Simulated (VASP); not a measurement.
# Rh (Im-3m) in VASP: single point with PBEsol

Aim: the single point of Rh with PBEsol.

Everything below comes from runs of VASP 6.6.1. Logs are shortened: lines on timing, memory, paths and dates and some standing lists are left out, and cuts for length are marked.

### 1 The cell of the first run

Symmetry: Im-3m, No. 229, cubic system. Conventional cell: a = 3.029 Å, b = 3.029 Å, c = 3.029 Å, α = 90.00°, β = 90.00°, γ = 90.00°. Within 3.5 Å of Rh (site symmetry m-3m) lie 14 Rh at 2.62 to 3.03 Å.

This isn't the form of Rh at room conditions, which is fcc.

### 2 Single point, PBEsol

INCAR reads:

```
PREC = Accurate ; ENCUT = 520
EDIFF = 1E-7 ; ISMEAR = 0
SIGMA = 0.1 ; LREAL = False
LASPH = True ; NELM = 100
ALGO = Normal ; ISIF = 2
LWAVE = False ; LCHARG = True
GGA = PS ; LELF = True
LVHAR = True ; NBANDS = 14
```

KPOINTS reads:

```
Automatic mesh
0
Gamma
  26 26 26
```

POSCAR reads:

```
Rh
1.0
   -1.5142704251      1.5142704251      1.5142704251
    1.5142704251     -1.5142704251      1.5142704251
    1.5142704251      1.5142704251     -1.5142704251
Rh
1
Direct
    0.0000000000      0.0000000000      0.0000000000
```

Potentials or basis: VASP PAW PBE potentials, release 64 (Rh_pv).

Run with:

```console
$ cat potpaw_PBE.64/Rh_pv/POTCAR > POTCAR
$ mpirun -np 1 vasp_std > vasp.out
```

OUTCAR:

```text
PREC = Accurate
   ENCUT = 520
   EDIFF = 1E-7
   ISMEAR = 0
   LREAL = False
   LASPH = True
   NELM = 100
   ISIF = 2
   GGA = PS

 ion  position               nearest neighbor table
   1  0.000  0.000  0.000-

  LATTYP: Found a body centered cubic cell.
 ALAT       =     3.0285408502

  Lattice vectors:

 A1 = (  -1.5142704251,   1.5142704251,   1.5142704251)
 A2 = (   1.5142704251,  -1.5142704251,   1.5142704251)
 A3 = (   1.5142704251,   1.5142704251,  -1.5142704251)

Analysis of symmetry for initial positions (statically):
=====================================================================
 Subroutine PRICEL returns:
 Original cell was already a primitive cell.

 Routine SETGRP: Setting up the symmetry group for a
 body centered cubic supercell.

 Subroutine GETGRP returns: Found 48 space group operations
 (whereof 48 operations were pure point group operations)
 out of a pool of 48 trial point group operations.

The static configuration has the point symmetry O_h .

Analysis of symmetry for dynamics (positions and initial velocities):
=====================================================================
 Subroutine PRICEL returns:
 Original cell was already a primitive cell.

 Routine SETGRP: Setting up the symmetry group for a
 body centered cubic supercell.

 Subroutine GETGRP returns: Found 48 space group operations
 (whereof 48 operations were pure point group operations)
 out of a pool of 48 trial point group operations.

The dynamic configuration has the point symmetry O_h .

 Subroutine INISYM returns: Found 48 space group operations
 (whereof 48 operations are pure point group operations),
 and found     1 'primitive' translations

----------------------------------------------------------------------------------------

                                     Primitive cell

  volume of cell :      13.8890

  direct lattice vectors                    reciprocal lattice vectors
    -1.514270425  1.514270425  1.514270425     0.000000000  0.330192013  0.330192013
     1.514270425 -1.514270425  1.514270425     0.330192013  0.000000000  0.330192013
     1.514270425  1.514270425 -1.514270425     0.330192013  0.330192013  0.000000000

  length of vectors
     2.622793313  2.622793313  2.622793313     0.466962023  0.466962023  0.466962023

  position of ions in fractional coordinates (direct lattice)
     0.000000000  0.000000000  0.000000000

  ion indices of the primitive-cell ions
   primitive index   ion index
                 1           1

----------------------------------------------------------------------------------------

 KPOINTS: Automatic mesh

Automatic generation of k-mesh.
 Grid dimensions read from file:
 generate k-points for:   26   26   26

 Generating k-lattice:

  Cartesian coordinates                     Fractional coordinates (reciprocal lattice)
     0.000000000  0.012699693  0.012699693     0.038461538  0.000000000  0.000000000
     0.012699693  0.000000000  0.012699693     0.000000000  0.038461538  0.000000000
     0.012699693  0.012699693  0.000000000     0.000000000  0.000000000  0.038461538

  Length of vectors
     0.017960078  0.017960078  0.017960078

  Shift w.r.t. Gamma in fractional coordinates (k-lattice)
     0.000000000  0.000000000  0.000000000

 Subroutine IBZKPT returns following result:
 ===========================================

 Found    511 irreducible k-points:

 Following reciprocal coordinates:
            Coordinates               Weight
  0.000000  0.000000  0.000000      1.000000
  0.038462  0.000000  0.000000     12.000000
  0.076923  0.000000  0.000000     12.000000
  0.115385  0.000000  0.000000     12.000000
  0.153846  0.000000  0.000000     12.000000
  0.192308  0.000000  0.000000     12.000000
[... 16 lines left out ...]
  0.346154  0.038462  0.000000     48.000000
  0.384615  0.038462 -0.000000     48.000000
 [... further k-points ...]
   k-points           NKPTS =    511   k-points in BZ     NKDIM =    511   number of bands    NBANDS=     14
   number of dos      NEDOS =    301   number of ions     NIONS =      1
   total plane-waves  NPLWV =   8000
   dimension x,y,z NGX =    20 NGY =   20 NGZ =   20
   dimension x,y,z NGXF=    40 NGYF=   40 NGZF=   40
   ions per type =               1
   NGX,Y,Z   is equivalent  to a cutoff of  12.68, 12.68, 12.68 a.u.
   NGXF,Y,Z  is equivalent  to a cutoff of  25.35, 25.35, 25.35 a.u.
 SYSTEM =  unknown system
   PREC   = accura    normal or accurate (medium, high low for compatibility)
   ISTART =      0    job   : 0-new  1-cont  2-samecut
   ICHARG =      2    charge: 1-file 2-atom 10-const
   ISPIN  =      1    spin polarized calculation?
   LNONCOLLINEAR =      F non collinear calculations
   LSORBIT =      F    spin-orbit coupling
   LASPH  =      T    aspherical Exc in radial PAW
   ENCUT  =  520.0 eV  38.22 Ry    6.18 a.u.   4.88  4.88  4.88*2*pi/ulx,y,z
   NELM   =    100;   NELMIN=  2; NELMDL= -5     # of ELM steps
   EDIFF  = 0.1E-06   stopping-criterion for ELM
   LREAL  =      F    real-space projection
   EDIFFG = 0.1E-05   stopping-criterion for IOM
   NSW    =      0    number of steps for IOM
   IBRION =     -1    ionic relax: 0-MD 1-quasi-New 2-CG
   NFREE  =      0    steps in history (QN), initial steepest desc. (CG)
   ISIF   =      2    stress and relaxation
   ISYM   =      2    0-nonsym 1-usesym 2-fastsym
   POTIM  = 0.5000    time-step for ionic-motion
   TEBEG  =    0.0;   TEEND  =   0.0 temperature during run
   PSTRESS=    0.0 pullay stress
   NELECT =      15.0000    total number of electrons
   NUPDOWN=      -1.0000    fix difference up-down
   EMIN   =  10.00;   EMAX   =-10.00  energy-range for DOS
   EFERMI =   0.00;   METHOD = LEGACY
   ISMEAR =     0;   SIGMA  =   0.10  broadening in eV -4-tet -1-fermi 0-gaus
   EFERMI_NEDOS =   21; number of points for ismear=-14 and -15
   IALGO  =     38    algorithm
   IMIX   =      4    mixing-type and parameters
     AMIX     =   0.40;   BMIX     =  1.00
     AMIX_MAG =   1.60;   BMIX_MAG =  1.00
  volume/ion in A,a.u.               =      13.89        93.73
  Fermi-wavevector in a.u.,A,eV,Ry     =   1.679636  3.174052 38.384440  2.821177
  Thomas-Fermi vector in A             =   2.763513
   LORBIT       =      0    0 simple, 1 ext, 2 COOP (PROOUT), +10 PAW based schemes
   GGA     = PS    functional components
   LHFCALC =     F    Hartree Fock is set to
   AEXX    =    0.0000 exact exchange contribution
   IVDW    =     0    specifies the selected vdW correction
   LEPSILON=     F    determine dielectric tensor
   LRPA    =     F    only Hartree local field effects (RPA)
 non-spin polarized calculation
 Gauss-broadening in eV      SIGMA  =   0.10
  energy-cutoff  :      520.00
  volume of cell :       13.89
 maximum number of plane-waves:       386
   NGX =  9   NGY =  9   NGZ =  9

 number of electron      14.9999993 magnetization

 Free energy of the ion-electron system (eV)
  ---------------------------------------------------
  ext. energy  EPLUGINS =         0.00000000
  ---------------------------------------------------
  free energy    TOTEN  =        -7.75534055 eV

  energy without entropy =       -7.74193017  energy(sigma->0) =       -7.74863536

 E-fermi :  11.3986     XC(G=0): -14.1351

 val. band max:       11.3985029538   @ k =  -0.2692   0.3077   0.0385
 cond. band min:      11.3997214382   @ k =  -0.2308   0.3846   0.0769
 fundamental gap:      0.0012184844
 Fermi energy:        11.3985659244

 k-point     1 :       0.0000    0.0000    0.0000
  band No.  band energies     occupation
      1     -34.5852      2.00000
      2     -34.5852      2.00000
      3     -34.5852      2.00000
      4       3.5963      2.00000
      5       8.4524      2.00000
      6       8.4524      2.00000
      7       8.4524      2.00000
      8      10.9515      2.00000
      9      10.9515      2.00000
     10      29.8253      0.00000
     11      29.8253      0.00000
     12      29.8253      0.00000
     13      32.2780      0.00000
     14      39.9671      0.00000

 k-point     2 :       0.0385    0.0000    0.0000
  band No.  band energies     occupation
      1     -34.5962      2.00000
      2     -34.5888      2.00000
      3     -34.5852      2.00000
      4       3.6594      2.00000
      5       8.4264      2.00000
      6       8.4521      2.00000
      7       8.5028      2.00000
      8      10.9176      2.00000
      9      10.9532      2.00000
     10      29.8536      0.00000
     11      29.8609      0.00000
     12      29.9161      0.00000
     13      32.2776      0.00000
     14      39.3228      0.00000

 k-point     3 :       0.0769    0.0000    0.0000
  band No.  band energies     occupation
      1     -34.6284      2.00000
      2     -34.5994      2.00000
      3     -34.5852      2.00000
      4       3.8451      2.00000
      5       8.3508      2.00000
      6       8.4495      2.00000
      7       8.6528      2.00000
      8      10.8263      2.00000
      9      10.9586      2.00000
     10      29.9197      0.00000
     11      29.9362      0.00000
     12      30.1849      0.00000
     13      32.2773      0.00000
     14      38.2119      0.00000
[... 324 lines left out ...]
 k-point    23 :       0.3462    0.0385    0.0000
  band No.  band energies     occupation
      1     -35.1922      2.00000
      2     -34.7909      2.00000
      3     -34.5898      2.00000
      4       5.7325      2.00000
      5       7.1539      2.00000
      6      10.1870      2.00000
      7      10.8336      2.00000
      8      11.2959      1.85357
      9      12.2008      0.00000
     10      23.7249      0.00000
     11      26.9345      0.00000
     12      31.5933      0.00000
     13      32.2806      0.00000
     14      35.6997      0.00000

 k-point    24 :       0.3846    0.0385   -0.0000
  band No.  band energies     occupation
      1     -35.2476      2.00000
      2     -34.8107      2.00000
      3     -34.5898      2.00000
      4       5.6448      2.00000
      5       7.0447      2.00000
      6      10.6241      2.00000
      7      11.0401      2.00000
      8      11.5438      0.04001
      9      12.7335      0.00000
     10      22.4677      0.00000
     11      26.4814      0.00000
     12      30.7154      0.00000
     13      32.2793      0.00000
     14      36.3963      0.00000

 [... further k-points ...]

------------------------ aborting loop because EDIFF is reached ----------------------------------------

  FORCE on cell =-STRESS in cart. coord.  units (eV):
  Direction    XX          YY          ZZ          XY          YZ          ZX
  --------------------------------------------------------------------------------------
  -------------------------------------------------------------------------------------
  Total       -0.0033755     -0.0033755     -0.0033755      0.0000000      0.0000000      0.0000000
  in kB       -0.3893871     -0.3893871     -0.3893871      0.0000000      0.0000000      0.0000000
  external PRESSURE =      -0.3893871 kB  Pullay stress =       0.0000000 kB

 VOLUME and BASIS-vectors are now :
 -----------------------------------------------------------------------------
  energy-cutoff  :      520.00
  volume of cell :       13.89
      direct lattice vectors                 reciprocal lattice vectors
    -1.514270425  1.514270425  1.514270425     0.000000000  0.330192013  0.330192013
     1.514270425 -1.514270425  1.514270425     0.330192013  0.000000000  0.330192013
     1.514270425  1.514270425 -1.514270425     0.330192013  0.330192013  0.000000000

 POSITION                                       TOTAL-FORCE (eV/Angst)
 -----------------------------------------------------------------------------------
      0.00000      0.00000      0.00000         0.000000      0.000000      0.000000
 -----------------------------------------------------------------------------------
    total drift:                                0.000000     -0.000000      0.000000

  FREE ENERGIE OF THE ION-ELECTRON SYSTEM (eV)
  ---------------------------------------------------
  free  energy   TOTEN  =        -7.7553405543 eV

  energy  without entropy=       -7.7419301743  energy(sigma->0) =       -7.74863536
```

It took 34 s on 1 thread of AMD EPYC 9R45 (Zen 5), shared host; peak memory 0.17 GiB.

Results:

- Free energy: -7.7553 eV
- Pressure: 0.0 GPa
- Band gap on the k mesh: zero (an odd number of electrons rules out a gap without spin polarisation)

Levels at points of the mesh, in eV from the Fermi level:
| k point | band 5 | band 6 | band 7 | band 8 | band 9 | band 10 |
| --- | --- | --- | --- | --- | --- | --- |
| (0.00, 0.00, 0.00) | -2.95 | -2.95 | -2.95 | -0.45 | -0.45 | 18.43 |
| (0.50, 0.00, 0.00) | -4.49 | -0.51 | -0.09 | 1.25 | 1.64 | 9.40 |
| (0.50, 0.50, 0.50) | -5.91 | 1.12 | 1.12 | 1.12 | 9.43 | 9.43 |

Caveat: the PAW data sets were made with another functional, which shifts forces and pressure a little.
